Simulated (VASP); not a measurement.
# HfH2 (I4/mmm) in VASP: further runs

HfH2 is run at these levels: LDA; tasks: single point, relaxation of cell and atoms.

All numbers are computed with VASP 6.6.1; they aren't measurements. Logs are shortened: lines on timing, memory, paths and dates and some standing lists are left out, and cuts for length are marked.

### Step 1. The cell of the first run

Symmetry: I4/mmm, No. 139, tetragonal system. The conventional cell has a = 3.443 Å, b = 3.443 Å, c = 4.193 Å, α = 90.00°, β = 90.00°, γ = 90.00°. Within 2.7 Å of Hf (site symmetry 4/mmm) lie 8 H at 2.02 Å. H (site symmetry -4m2) has 4 Hf at 2.02 Å and 6 H at 2.10 to 2.43 Å within 2.7 Å.

### Step 2. Single point, LDA

Contents of INCAR:

```
SYSTEM = HfH2
ALGO     = Normal         ! electronic algorithm
EDIFF    = 1E-6           ! SCF threshold, eV
ENCUT    = 520            ! plane-wave cutoff, eV
GGA      = CA             ! functional
ISIF     = 2              ! what is computed and relaxed
ISMEAR   = 0              ! smearing method
LASPH    = .True.         ! aspherical terms in the spheres
LCHARG   = .True.         ! write CHGCAR
LELF     = .True.         ! ELF
LREAL    = .False.        ! projectors in reciprocal space
LVHAR    = .True.       
LWAVE    = .False.        ! write WAVECAR
NBANDS   = 13             ! bands
NELM     = 100            ! most SCF steps
PREC     = Accurate       ! precision mode
SIGMA    = 0.1            ! smearing width, eV
```

Contents of KPOINTS:

```
k-points
0
Gamma
  18 18 18
  0 0 0
```

Contents of POSCAR:

```
HfH2
1.0
   -1.7213071918      1.7213071918      2.0965685073
    1.7213071918     -1.7213071918      2.0965685073
    1.7213071918      1.7213071918     -2.0965685073
Hf H
1 2
Direct
    0.0000000000      0.0000000000      0.0000000000
    0.7500000000      0.2500000000      0.5000000000
    0.2500000000      0.7500000000      0.5000000000
```

Potentials or basis: VASP PAW LDA potentials, release 64 (Hf_pv, H).

Launch:

```
$ cat potpaw_LDA.64/Hf_pv/POTCAR potpaw_LDA.64/H/POTCAR > POTCAR
$ mpirun -np 1 vasp_std > vasp.out
```

OUTCAR:

```text
SYSTEM = HfH2
   EDIFF = 1E-6
   ENCUT = 520
   GGA = CA
   ISIF = 2
   ISMEAR = 0
   LASPH = .True.
   LREAL = .False.
   NELM = 100
   PREC = Accurate

 ion  position               nearest neighbor table
   1  0.000  0.000  0.000-   2 2.02   3 2.02   2 2.02   3 2.02   2 2.02   3 2.02   2 2.02   3 2.02

   2  0.750  0.250  0.500-   1 2.02   1 2.02   1 2.02   1 2.02
   3  0.250  0.750  0.500-   1 2.02   1 2.02   1 2.02   1 2.02

  LATTYP: Found a body centered tetragonal cell.
 ALAT       =     3.4426143836
 C/A-ratio  =     1.2180094973

  Lattice vectors:

 A1 = (  -1.7213071918,   1.7213071918,   2.0965685073)
 A2 = (   1.7213071918,  -1.7213071918,   2.0965685073)
 A3 = (   1.7213071918,   1.7213071918,  -2.0965685073)

Analysis of symmetry for initial positions (statically):
=====================================================================
 Subroutine PRICEL returns:
 Original cell was already a primitive cell.

 Routine SETGRP: Setting up the symmetry group for a
 body centered tetragonal supercell.

 Subroutine GETGRP returns: Found 16 space group operations
 (whereof 16 operations were pure point group operations)
 out of a pool of 16 trial point group operations.

The static configuration has the point symmetry D_4h.

Analysis of symmetry for dynamics (positions and initial velocities):
=====================================================================
 Subroutine PRICEL returns:
 Original cell was already a primitive cell.

 Routine SETGRP: Setting up the symmetry group for a
 body centered tetragonal supercell.

 Subroutine GETGRP returns: Found 16 space group operations
 (whereof 16 operations were pure point group operations)
 out of a pool of 16 trial point group operations.

The dynamic configuration has the point symmetry D_4h.

 Subroutine INISYM returns: Found 16 space group operations
 (whereof 16 operations are pure point group operations),
 and found     1 'primitive' translations

----------------------------------------------------------------------------------------

                                     Primitive cell

  volume of cell :      24.8477

  direct lattice vectors                    reciprocal lattice vectors
    -1.721307192  1.721307192  2.096568507     0.000000000  0.290476913  0.238484933
     1.721307192 -1.721307192  2.096568507     0.290476913  0.000000000  0.238484933
     1.721307192  1.721307192 -2.096568507     0.290476913  0.290476913  0.000000000

  length of vectors
[... 94 lines left out ...]
   PSTRESS=    0.0 pullay stress
   NELECT =      12.0000    total number of electrons
   NUPDOWN=      -1.0000    fix difference up-down
   EMIN   =  10.00;   EMAX   =-10.00  energy-range for DOS
   EFERMI =   0.00;   METHOD = LEGACY
   ISMEAR =     0;   SIGMA  =   0.10  broadening in eV -4-tet -1-fermi 0-gaus
   EFERMI_NEDOS =   21; number of points for ismear=-14 and -15
   IALGO  =     38    algorithm
   IMIX   =      4    mixing-type and parameters
     AMIX     =   0.40;   BMIX     =  1.00
     AMIX_MAG =   1.60;   BMIX_MAG =  1.00
  volume/ion in A,a.u.               =       8.28        55.89
  Fermi-wavevector in a.u.,A,eV,Ry     =   1.284419  2.427200 22.445961  1.649732
  Thomas-Fermi vector in A             =   2.416614
   LORBIT       =      0    0 simple, 1 ext, 2 COOP (PROOUT), +10 PAW based schemes
   GGA     = CA    functional components
   LHFCALC =     F    Hartree Fock is set to
   AEXX    =    0.0000 exact exchange contribution
   IVDW    =     0    specifies the selected vdW correction
   LEPSILON=     F    determine dielectric tensor
   LRPA    =     F    only Hartree local field effects (RPA)
 non-spin polarized calculation
 Gauss-broadening in eV      SIGMA  =   0.10
  energy-cutoff  :      520.00
  volume of cell :       24.85
 maximum number of plane-waves:       695
   NGX = 11   NGY = 11   NGZ = 11

 number of electron      12.0000003 magnetization

 Free energy of the ion-electron system (eV)
  ---------------------------------------------------
  ext. energy  EPLUGINS =         0.00000000
  ---------------------------------------------------
  free energy    TOTEN  =       -19.49980625 eV

  energy without entropy =      -19.49747139  energy(sigma->0) =      -19.49863882

 E-fermi :   5.5897     XC(G=0): -11.8782

 val. band max:        5.5723734892   @ k =  -0.1111   0.1111   0.1111
 cond. band min:       5.5992409059   @ k =  -0.1667   0.3333   0.1667
 fundamental gap:      0.0268674167
 Fermi energy:         5.5897400176

 k-point     1 :       0.0000    0.0000    0.0000
  band No.  band energies     occupation
      1     -24.9707      2.00000
      2     -24.9707      2.00000
      3     -24.9046      2.00000
      4      -5.8640      2.00000
      5       4.5883      2.00000
      6       5.0996      2.00000
      7       5.0996      2.00000
      8       6.0957      0.00000
      9       7.3603      0.00000
     10       8.9762      0.00000
     11      17.3879      0.00000
     12      17.6264      0.00000
     13      17.6264      0.00000
[... 354 lines left out ...]
  band No.  band energies     occupation
      1     -25.2180      2.00000
      2     -25.0240      2.00000
      3     -24.9480      2.00000
      4      -4.6932      2.00000
      5       1.4127      2.00000
      6       5.3388      1.99961
      7       6.3054      0.00000
      8       7.2668      0.00000
      9       8.4491      0.00000
     10      10.0039      0.00000
     11      15.0777      0.00000
     12      17.3792      0.00000
     13      18.4703      0.00000

 [... further k-points ...]

------------------------ aborting loop because EDIFF is reached ----------------------------------------

  FORCE on cell =-STRESS in cart. coord.  units (eV):
  Direction    XX          YY          ZZ          XY          YZ          ZX
  --------------------------------------------------------------------------------------
  -------------------------------------------------------------------------------------
  Total        0.0038453      0.0038453     -0.0004972      0.0000000      0.0000000      0.0000000
  in kB        0.2479432      0.2479432     -0.0320604      0.0000000      0.0000000      0.0000000
  external PRESSURE =       0.1546087 kB  Pullay stress =       0.0000000 kB

 VOLUME and BASIS-vectors are now :
 -----------------------------------------------------------------------------
  energy-cutoff  :      520.00
  volume of cell :       24.85
      direct lattice vectors                 reciprocal lattice vectors
    -1.721307192  1.721307192  2.096568507     0.000000000  0.290476913  0.238484933
     1.721307192 -1.721307192  2.096568507     0.290476913  0.000000000  0.238484933
     1.721307192  1.721307192 -2.096568507     0.290476913  0.290476913  0.000000000

 POSITION                                       TOTAL-FORCE (eV/Angst)
 -----------------------------------------------------------------------------------
      0.00000      0.00000      0.00000         0.000000     -0.000000     -0.000000
      0.00000      1.72131      1.04828         0.000000     -0.000000      0.000000
      1.72131      0.00000      1.04828        -0.000000      0.000000      0.000000
 -----------------------------------------------------------------------------------
    total drift:                               -0.000000      0.000000      0.000000

  FREE ENERGIE OF THE ION-ELECTRON SYSTEM (eV)
  ---------------------------------------------------
  free  energy   TOTEN  =       -19.4998062518 eV

  energy  without entropy=      -19.4974713877  energy(sigma->0) =      -19.49863882
```

stdout:

```text
POSCAR found type information on POSCAR HfH
 POSCAR found :  2 types and       3 ions
 scaLAPACK will be used
 LDA part: xc-table for (Slater(with rela. corr.)+CA(PZ))
 , standard interpolation
 POSCAR, INCAR and KPOINTS ok, starting setup
 FFT: planning ... GRIDC
 FFT: planning ... GRID_SOFT
 FFT: planning ... GRID
 WAVECAR not read
 entering main loop
```

Run time: 37 s. Hardware: 1 thread of Intel Xeon 6975P-C (Granite Rapids), shared host; peak memory 0.26 GiB.

What came out:

```yaml
Free_energy: -19.4998 eV
Pressure: 0.0 GPa
Band_gap_on_the_k_mesh: zero (bands 6 and 7 overlap by 1.04 eV)
```

Caveat: spin-orbit coupling is left out, which moves the levels of the heavy elements.

### Step 3. Relaxation of cell and atoms, LDA

Contents of INCAR:

```
SYSTEM = HfH2
  PREC = Accurate
  ENCUT = 600
  EDIFF = 1E-7
  ISMEAR = 0
  SIGMA = 0.1
  LREAL = .False.
  LASPH = .True.
  NELM = 100
  ALGO = Normal
  ISIF = 3
  LWAVE = .False.
  LCHARG = .False.
  GGA = CA
  IBRION = 2
  NSW = 100
  EDIFFG = -0.005
```

Contents of KPOINTS:

```
Automatic mesh
0
Gamma
  18 18 18
  0 0 0
```

Contents of POSCAR:

```
HfH2
1.0
   -1.7173125398      1.7173125398      2.1052569936
    1.7173125398     -1.7173125398      2.1052569936
    1.7173125398      1.7173125398     -2.1052569936
Hf H
1 2
Direct
    0.0000000000      0.0000000000      0.0000000000
    0.7500000000      0.2500000000      0.5000000000
    0.2500000000      0.7500000000      0.5000000000
```

Potentials or basis: VASP PAW LDA potentials, release 64 (Hf_pv, H).

Launch:

```
$ cat potpaw_LDA.64/Hf_pv/POTCAR potpaw_LDA.64/H/POTCAR > POTCAR
$ mpirun -np 1 vasp_std > vasp.out
```

Wall time 3.1 min (1 thread of Intel Xeon 6975P-C (Granite Rapids), shared host); peak memory 0.3 GiB.

The run converged. Its results:

```
Free energy                           : -19.5015 eV
Relaxed volume                        : 8.29 Å³/atom
Relaxed cell                          : a = 3.213 Å, b = 3.213 Å, c = 3.213 Å, α = 115.20°, β = 115.20°, γ = 98.54°
Space group after relaxing (to 0.1 Å) : I4/mmm (No. 139)
Energy gained by relaxing             : 0.1 meV/atom
Ionic steps                           : 5
Pressure after relaxing               : 0.0 GPa
Band gap on the k mesh                : zero (bands 6 and 7 overlap by 1.04 eV)
```

Step by step:
```
step  energy change (eV)  largest force (eV/Å)  pressure (GPa)  volume (Å³)
   1              0.0000                0.0000            0.25        24.83
   2             -0.0001                0.0000           -0.09        24.88
   3             -0.0001                0.0000           -0.17        24.89
   4             -0.0001                0.0000           -0.13        24.88
   5             -0.0002                0.0000           -0.03        24.86
```

Final structure:
```
CELL_PARAMETERS angstrom
-1.72172 1.72172 2.09657
1.72172 -1.72172 2.09657
1.72172 1.72172 -2.09657
ATOMIC_POSITIONS crystal
Hf 0.00000 0.00000 0.00000
H 0.75000 0.25000 0.50000
H 0.25000 0.75000 0.50000
```

Levels at points of the mesh, in eV from the Fermi level:
```csv
k point,band 3,band 4,band 5,band 6,band 7,band 8,band 9,band 10
"(0.00, 0.00, 0.00)",-30.49,-11.45,-1.00,-0.49,-0.49,0.51,1.77,3.38
"(0.50, 0.00, 0.00)",-30.55,-8.54,-4.97,-1.00,0.81,3.89,4.82,5.30
"(0.50, 0.50, 0.00)",-30.67,-6.63,-5.64,-4.28,4.03,4.25,5.76,6.80
"(0.50, 0.50, 0.50)",-30.90,-8.04,-3.93,-3.81,4.93,5.02,5.02,5.87
```

Caveat: spin-orbit coupling is left out, which moves the levels of the heavy elements.

The gap in the log of VASP goes by the Fermi energy; the results here count the filled bands.